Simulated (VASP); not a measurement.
# Ga (R-3m) in VASP: a series of runs

The runs below take Ga through single point, with r2SCAN.

Everything below comes from runs of VASP 6.6.1. Logs are shortened: lines on timing, memory, paths and dates and some standing lists are left out, and cuts for length are marked.

### Step 1. The cell of the first run

The structure is trigonal, space group R-3m (No. 166). Conventional cell: a = 3.366 Å, b = 3.366 Å, c = 5.640 Å, α = 90.00°, β = 90.00°, γ = 120.00°. Within 3.6 Å of Ga (site symmetry -3m) lie 12 Ga at 2.70 to 3.37 Å.

### Step 2. Single point, r2SCAN

POSCAR

```
Ga
1.0
    1.6831213585      0.9717505694      1.8800059321
   -1.6831213585      0.9717505694      1.8800059321
    0.0000000000     -1.9435011388      1.8800059322
Ga
1
Direct
    0.0000000000      0.0000000000      0.0000000000
```

INCAR.step1

```
SYSTEM = Ga
PREC = Accurate ; ENCUT = 520
ISMEAR = 0 ; SIGMA = 0.1
LREAL = .FALSE. ; LASPH = .TRUE.
NELM = 100 ; NBANDS = 12
GGA = PE ; ALGO = Normal
EDIFF = 1E-4 ; LWAVE = .TRUE.
LCHARG = .FALSE.
```

INCAR.step2

```
SYSTEM = Ga
PREC = Accurate ; ENCUT = 520
EDIFF = 1E-6 ; ISMEAR = 0
SIGMA = 0.1 ; LREAL = .FALSE.
LASPH = .TRUE. ; NELM = 100
ALGO = Normal ; ISIF = 2
LWAVE = .FALSE. ; LCHARG = .FALSE.
METAGGA = R2SCAN ; LMIXTAU = .TRUE.
NBANDS = 12 ; ISTART = 1
```

KPOINTS

```
regular mesh
0
G
  21 21 21
  0 0 0
```

Potentials or basis: VASP PAW PBE potentials, release 64 (Ga_d).

The run is started by

```console
> cat potpaw_PBE.64/Ga_d/POTCAR > POTCAR
> cp INCAR.step1 INCAR
> mpirun -np 1 vasp_std > vasp.out
> cp INCAR.step2 INCAR
> mpirun -np 1 vasp_std > vasp.out
```

OUTCAR:

```text
SYSTEM = Ga
   PREC = Accurate
   ENCUT = 520
   EDIFF = 1E-6
   ISMEAR = 0
   LREAL = .FALSE.
   LASPH = .TRUE.
   NELM = 100
   ISIF = 2
   METAGGA = R2SCAN
   ISTART = 1

 ion  position               nearest neighbor table
   1  0.000  0.000  0.000-

  LATTYP: Found a trigonal (rhomboedric) cell.
 ALAT       =     2.7040005513
 COS(alpha) =     0.2250970641

  Lattice vectors:

 A1 = (   1.6831213585,   0.9717505694,   1.8800059321)
 A2 = (  -1.6831213585,   0.9717505694,   1.8800059321)
 A3 = (   0.0000000000,  -1.9435011388,   1.8800059322)

Analysis of symmetry for initial positions (statically):
=====================================================================
 Subroutine PRICEL returns:
 Original cell was already a primitive cell.

 Routine SETGRP: Setting up the symmetry group for a
 trigonal (rhombohedral) supercell.

 Subroutine GETGRP returns: Found 12 space group operations
 (whereof 12 operations were pure point group operations)
 out of a pool of 12 trial point group operations.

The static configuration has the point symmetry D_3d.

Analysis of symmetry for dynamics (positions and initial velocities):
=====================================================================
 Subroutine PRICEL returns:
 Original cell was already a primitive cell.

 Routine SETGRP: Setting up the symmetry group for a
 trigonal (rhombohedral) supercell.

 Subroutine GETGRP returns: Found 12 space group operations
 (whereof 12 operations were pure point group operations)
 out of a pool of 12 trial point group operations.

The dynamic configuration has the point symmetry D_3d.

 Subroutine INISYM returns: Found 12 space group operations
 (whereof 12 operations are pure point group operations),
 and found     1 'primitive' translations

----------------------------------------------------------------------------------------

                                     Primitive cell

  volume of cell :      18.4493

  direct lattice vectors                    reciprocal lattice vectors
     1.683121358  0.971750569  1.880005932     0.297067111  0.171511777  0.177304405
    -1.683121358  0.971750569  1.880005932    -0.297067111  0.171511777  0.177304405
     0.000000000 -1.943501139  1.880005932     0.000000000 -0.343023553  0.177304405

  length of vectors
     2.704000551  2.704000551  2.704000551     0.386137295  0.386137295  0.386137295

  position of ions in fractional coordinates (direct lattice)
     0.000000000  0.000000000  0.000000000

  ion indices of the primitive-cell ions
   primitive index   ion index
                 1           1

----------------------------------------------------------------------------------------

 KPOINTS: regular mesh

Automatic generation of k-mesh.
 Grid dimensions read from file:
 generate k-points for:   21   21   21

 Generating k-lattice:

  Cartesian coordinates                     Fractional coordinates (reciprocal lattice)
     0.014146053  0.008167227  0.008443067     0.047619048 -0.000000000  0.000000000
    -0.014146053  0.008167227  0.008443067    -0.000000000  0.047619048  0.000000000
     0.000000000 -0.016334455  0.008443067    -0.000000000 -0.000000000  0.047619048

  Length of vectors
     0.018387490  0.018387490  0.018387490

  Shift w.r.t. Gamma in fractional coordinates (k-lattice)
     0.000000000  0.000000000  0.000000000

 Subroutine IBZKPT returns following result:
 ===========================================

 Found    891 irreducible k-points:

 Following reciprocal coordinates:
            Coordinates               Weight
  0.000000  0.000000  0.000000      1.000000
  0.047619  0.000000  0.000000      6.000000
  0.095238 -0.000000  0.000000      6.000000
  0.142857  0.000000  0.000000      6.000000
  0.190476 -0.000000  0.000000      6.000000
  0.238095  0.000000  0.000000      6.000000
[... 16 lines left out ...]
 -0.428571  0.047619 -0.000000     12.000000
 -0.380952  0.047619 -0.000000     12.000000
 [... further k-points ...]
   k-points           NKPTS =    891   k-points in BZ     NKDIM =    891   number of bands    NBANDS=     12
   number of dos      NEDOS =    301   number of ions     NIONS =      1
   total plane-waves  NPLWV =   8000
   dimension x,y,z NGX =    20 NGY =   20 NGZ =   20
   dimension x,y,z NGXF=    40 NGYF=   40 NGZF=   40
   ions per type =               1
   NGX,Y,Z   is equivalent  to a cutoff of  12.30, 12.30, 12.30 a.u.
   NGXF,Y,Z  is equivalent  to a cutoff of  24.59, 24.59, 24.59 a.u.
 SYSTEM =  Ga
   PREC   = accura    normal or accurate (medium, high low for compatibility)
   ISTART =      1    job   : 0-new  1-cont  2-samecut
   ICHARG =      0    charge: 1-file 2-atom 10-const
   ISPIN  =      1    spin polarized calculation?
   LNONCOLLINEAR =      F non collinear calculations
   LSORBIT =      F    spin-orbit coupling
   LASPH  =      T    aspherical Exc in radial PAW
   ENCUT  =  520.0 eV  38.22 Ry    6.18 a.u.   5.03  5.03  5.03*2*pi/ulx,y,z
   NELM   =    100;   NELMIN=  2; NELMDL=  0     # of ELM steps
   EDIFF  = 0.1E-05   stopping-criterion for ELM
   LREAL  =      F    real-space projection
   EDIFFG = 0.1E-04   stopping-criterion for IOM
   NSW    =      0    number of steps for IOM
   IBRION =     -1    ionic relax: 0-MD 1-quasi-New 2-CG
   NFREE  =      0    steps in history (QN), initial steepest desc. (CG)
   ISIF   =      2    stress and relaxation
   ISYM   =      2    0-nonsym 1-usesym 2-fastsym
   POTIM  = 0.5000    time-step for ionic-motion
   TEBEG  =    0.0;   TEEND  =   0.0 temperature during run
   PSTRESS=    0.0 pullay stress
   NELECT =      13.0000    total number of electrons
   NUPDOWN=      -1.0000    fix difference up-down
   EMIN   =  10.00;   EMAX   =-10.00  energy-range for DOS
   EFERMI =   0.00;   METHOD = LEGACY
   ISMEAR =     0;   SIGMA  =   0.10  broadening in eV -4-tet -1-fermi 0-gaus
   EFERMI_NEDOS =   21; number of points for ismear=-14 and -15
   IALGO  =     38    algorithm
   IMIX   =      4    mixing-type and parameters
     AMIX     =   0.40;   BMIX     =  1.00
     AMIX_MAG =   1.60;   BMIX_MAG =  1.00
  volume/ion in A,a.u.               =      18.45       124.50
  Fermi-wavevector in a.u.,A,eV,Ry     =   1.456786  2.752926 28.874624  2.122225
  Thomas-Fermi vector in A             =   2.573663
   LORBIT       =      0    0 simple, 1 ext, 2 COOP (PROOUT), +10 PAW based schemes
   METAGGA = R2SCAN    functional components
   LHFCALC =     F    Hartree Fock is set to
   AEXX    =    0.0000 exact exchange contribution
   IVDW    =     0    specifies the selected vdW correction
   LEPSILON=     F    determine dielectric tensor
   LRPA    =     F    only Hartree local field effects (RPA)
 non-spin polarized calculation
 Gauss-broadening in eV      SIGMA  =   0.10
  energy-cutoff  :      520.00
  volume of cell :       18.45
 maximum number of plane-waves:       515
   NGX = 11   NGY = 11   NGZ = 11

 number of electron      12.9999997 magnetization

 Free energy of the ion-electron system (eV)
  ---------------------------------------------------
  ext. energy  EPLUGINS =         0.00000000
  ---------------------------------------------------
  free energy    TOTEN  =       -11.35061376 eV

  energy without entropy =      -11.34926479  energy(sigma->0) =      -11.34993928

 E-fermi :   5.6043     XC(G=0): -12.1532

 val. band max:        5.6034592840   @ k =  -0.3333   0.4286   0.2857
 cond. band min:       5.6094560708   @ k =  -0.2857   0.1905   0.0952
 fundamental gap:      0.0059967868
 Fermi energy:         5.6042846943

 k-point     1 :       0.0000    0.0000    0.0000
  band No.  band energies     occupation
      1     -10.1740      2.00000
      2     -10.1740      2.00000
      3      -9.7115      2.00000
      4      -9.7115      2.00000
      5      -9.6753      2.00000
      6      -6.2253      2.00000
      7      15.9156      0.00000
      8      15.9156      0.00000
      9      17.2045      0.00000
     10      19.2471      0.00000
     11      19.2471      0.00000
     12      22.8040      0.00000

 k-point     2 :       0.0476    0.0000    0.0000
  band No.  band energies     occupation
      1     -10.1731      2.00000
      2     -10.1672      2.00000
      3      -9.7142      2.00000
      4      -9.7119      2.00000
      5      -9.6767      2.00000
      6      -6.1715      2.00000
      7      15.1589      0.00000
      8      15.9207      0.00000
      9      16.9109      0.00000
     10      19.3392      0.00000
     11      20.1670      0.00000
     12      23.1036      0.00000

 k-point     3 :       0.0952   -0.0000    0.0000
  band No.  band energies     occupation
      1     -10.1704      2.00000
      2     -10.1478      2.00000
      3      -9.7221      2.00000
      4      -9.7133      2.00000
      5      -9.6804      2.00000
      6      -6.0094      2.00000
      7      13.4826      0.00000
      8      15.9420      0.00000
      9      16.8471      0.00000
     10      19.6071      0.00000
     11      21.3282      0.00000
     12      24.1731      0.00000

 k-point     4 :       0.1429    0.0000    0.0000
  band No.  band energies     occupation
      1     -10.1664      2.00000
      2     -10.1196      2.00000
      3      -9.7343      2.00000
      4      -9.7158      2.00000
      5      -9.6846      2.00000
      6      -5.7378      2.00000
      7      11.6479      0.00000
      8      15.9936      0.00000
      9      16.9114      0.00000
     10      20.0284      0.00000
     11      22.0939      0.00000
     12      25.8817      0.00000

 k-point     5 :       0.1905   -0.0000    0.0000
  band No.  band energies     occupation
      1     -10.1618      2.00000
      2     -10.0876      2.00000
      3      -9.7493      2.00000
      4      -9.7187      2.00000
      5      -9.6875      2.00000
      6      -5.3553      2.00000
      7       9.8337      0.00000
      8      16.0903      0.00000
      9      17.0322      0.00000
     10      20.5685      0.00000
     11      22.7449      0.00000
     12      26.7389      0.00000
[... 228 lines left out ...]
      1     -10.1436      2.00000
      2     -10.0089      2.00000
      3      -9.8195      2.00000
      4      -9.7099      2.00000
      5      -9.6564      2.00000
      6      -1.0920      2.00000
      7       1.2450      2.00000
      8      17.1678      0.00000
      9      17.7294      0.00000
     10      21.1614      0.00000
     11      23.1861      0.00000
     12      25.8942      0.00000

 k-point    22 :      -0.4762    0.0476   -0.0000
  band No.  band energies     occupation
      1     -10.1438      2.00000
      2     -10.0097      2.00000
      3      -9.8179      2.00000
      4      -9.7103      2.00000
      5      -9.6565      2.00000
      6      -0.8774      2.00000
      7       0.9939      2.00000
      8      16.6843      0.00000
      9      17.9102      0.00000
     10      21.1916      0.00000
     11      23.4778      0.00000
     12      26.9694      0.00000

 k-point    23 :      -0.4286    0.0476   -0.0000
  band No.  band energies     occupation
      1     -10.1440      2.00000
      2     -10.0104      2.00000
      3      -9.8128      2.00000
      4      -9.7117      2.00000
      5      -9.6627      2.00000
      6      -1.6317      2.00000
      7       1.9265      2.00000
      8      16.1968      0.00000
      9      17.9564      0.00000
     10      21.4109      0.00000
     11      23.9647      0.00000
     12      26.4597      0.00000

 k-point    24 :      -0.3810    0.0476   -0.0000
  band No.  band energies     occupation
      1     -10.1445      2.00000
      2     -10.0125      2.00000
      3      -9.8045      2.00000
      4      -9.7141      2.00000
      5      -9.6726      2.00000
      6      -2.5224      2.00000
      7       3.2097      2.00000
      8      15.7585      0.00000
      9      17.8537      0.00000
     10      21.8292      0.00000
     11      24.4696      0.00000
     12      25.6096      0.00000

 [... further k-points ...]

------------------------ aborting loop because EDIFF is reached ----------------------------------------

  FORCE on cell =-STRESS in cart. coord.  units (eV):
  Direction    XX          YY          ZZ          XY          YZ          ZX
  --------------------------------------------------------------------------------------
  -------------------------------------------------------------------------------------
  Total        0.0188345      0.0188345      0.0083471      0.0000000     -0.0000000      0.0000000
  in kB        1.6356290      1.6356290      0.7248767      0.0000000     -0.0000000      0.0000000
  external PRESSURE =       1.3320449 kB  Pullay stress =       0.0000000 kB

 VOLUME and BASIS-vectors are now :
 -----------------------------------------------------------------------------
  energy-cutoff  :      520.00
  volume of cell :       18.45
      direct lattice vectors                 reciprocal lattice vectors
     1.683121358  0.971750569  1.880005932     0.297067111  0.171511777  0.177304405
    -1.683121358  0.971750569  1.880005932    -0.297067111  0.171511777  0.177304405
     0.000000000 -1.943501139  1.880005932     0.000000000 -0.343023553  0.177304405

 POSITION                                       TOTAL-FORCE (eV/Angst)
 -----------------------------------------------------------------------------------
      0.00000      0.00000      0.00000         0.000000     -0.000000      0.000000
 -----------------------------------------------------------------------------------
    total drift:                               -0.000000      0.000000      0.000000

  FREE ENERGIE OF THE ION-ELECTRON SYSTEM (eV)
  ---------------------------------------------------
  free  energy   TOTEN  =       -11.3506137638 eV

  energy  without entropy=      -11.3492647893  energy(sigma->0) =      -11.34993928
```

Run time: 2.9 min. Hardware: 1 thread of Intel Xeon 6975P-C (Granite Rapids), shared host; peak memory 0.29 GiB.

Results:

- Free energy: -11.3506 eV
- Pressure: 0.1 GPa
- Band gap on the k mesh: zero (an odd number of electrons rules out a gap without spin polarisation)

Levels at points of the mesh, in eV from the Fermi level:
```
           k point  band 2  band 3  band 4  band 5  band 6  band 7  band 8  band 9  band 10  band 11
(0.00, 0.00, 0.00)  -15.78  -15.32  -15.32  -15.28  -11.83   10.31   10.31   11.60    13.64    13.64
```

Caveat: the PAW data sets were made with another functional, which shifts forces and pressure a little.

### Step 3. Single point, r2SCAN

POSCAR

```
Ga
1.0
    1.6036800983      0.9258851365      2.0708788421
   -1.6036800983      0.9258851365      2.0708788421
    0.0000000000     -1.8517702729      2.0708788421
Ga
1
Direct
    0.0000000000      0.0000000000      0.0000000000
```

INCAR.step1

```
PREC = Accurate ; ENCUT = 520
ISMEAR = 0 ; SIGMA = 0.1
LREAL = False ; LASPH = True
NELM = 100 ; NBANDS = 12
GGA = PE ; ALGO = Normal
EDIFF = 1E-4 ; LWAVE = True
LCHARG = False
```

INCAR.step2

```
PREC = Accurate ; ENCUT = 520
EDIFF = 1E-7 ; ISMEAR = 0
SIGMA = 0.1 ; LREAL = False
LASPH = True ; NELM = 100
ALGO = Normal ; ISIF = 2
LWAVE = False ; LCHARG = False
METAGGA = R2SCAN ; LMIXTAU = True
NBANDS = 12 ; ISTART = 1
```

KPOINTS

```
regular mesh
0
Gamma
  9 9 9
```

Potentials or basis: VASP PAW PBE potentials, release 64 (Ga_d).

The run is started by

```console
> cat potpaw_PBE.64/Ga_d/POTCAR > POTCAR
> cp INCAR.step1 INCAR
> mpirun -np 1 vasp_std > vasp.out
> cp INCAR.step2 INCAR
> mpirun -np 1 vasp_std > vasp.out
```

Run time: 21 s. Hardware: 1 thread of Intel Xeon 6975P-C (Granite Rapids), shared host; peak memory 0.15 GiB.

The run converged. Its results:

* Free energy: -11.3396 eV
* Pressure: -0.5 GPa
* Band gap on the k mesh: zero (an odd number of electrons rules out a gap without spin polarisation)

Stress tensor (GPa, compression positive):
```
 0.33  0.00  0.00
 0.00  0.33  0.00
 0.00  0.00 -2.17
```

Levels at points of the mesh, in eV from the Fermi level:
| k point | band 2 | band 3 | band 4 | band 5 | band 6 | band 7 | band 8 | band 9 | band 10 | band 11 |
| --- | --- | --- | --- | --- | --- | --- | --- | --- | --- | --- |
| (0.00, 0.00, 0.00) | -15.68 | -15.37 | -15.37 | -15.37 | -11.88 | 11.06 | 11.06 | 12.79 | 14.60 | 14.60 |

Caveat: the PAW data sets were made with another functional, which shifts forces and pressure a little.
